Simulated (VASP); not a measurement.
Set up this calculation in VASP 6.6.1, as the native input.

* Task: single point
* Functional: LDA
* Potentials or basis: VASP PAW LDA potentials, release 64 (Cm, As)
* Cutoff: 500 eV
* k mesh: 10 × 10 × 6
* Occupations: gaussian, width 0.05 eV
* Spin: collinear spin
* Starting moments: [7.0, 7.0, 0.0, 0.0] μB
* Dipole correction: no
* Further INCAR settings: ALGO = Normal; EDIFF = 1e-06; NBANDS = 35

The structure of CmAs lies in POSCAR:

```
CmAs
1.0
    4.0389000515      0.0000000000      0.0000000000
   -2.0194500257      3.4977900479      0.0000000000
    0.0000000000      0.0000000000      6.8738343228
Cm As
2 2
Direct
    0.3333333333      0.6666666667      0.2500000000
    0.6666666667      0.3333333333      0.7500000000
    0.0000000000      0.0000000000      0.0000000000
    0.0000000000      0.0000000000      0.5000000000
```

The input as run:

INCAR

```
SYSTEM = CmAs
PREC = Accurate
ENCUT = 500
EDIFF = 1E-6
ISMEAR = 0
SIGMA = 0.05
LREAL = .FALSE.
LASPH = .TRUE.
NELM = 200
ALGO = Normal
ISIF = 2
LWAVE = .FALSE.
LCHARG = .FALSE.
ISPIN = 2
MAGMOM = 7 7 0 0
LORBIT = 11
LMAXMIX = 6
NBANDS = 35
GGA_COMPAT = .FALSE.
```

KPOINTS

```
Automatic mesh
0
G
  10 10 6
  0 0 0
```

Potentials or basis: VASP PAW LDA potentials, release 64 (Cm, As).

The run is started by

```sh
$ cat potpaw_LDA.64/Cm/POTCAR potpaw_LDA.64/As/POTCAR > POTCAR
$ mpirun -np 1 vasp_std > vasp.out
```

It gave:

* Pressure: -1.8 GPa
* Net moment: 13.88 μB per cell
* Site moments: Cm +6.61; As -0.06 μB
* Valence electrons inside the program's atomic spheres: Cm 16.23; As 2.90

Caveat: the magnetic or orbital state may not be the lowest.

Run time: 29 min on 1 thread of Intel Xeon 8259CL (shared host), peak memory 0.4 GiB.
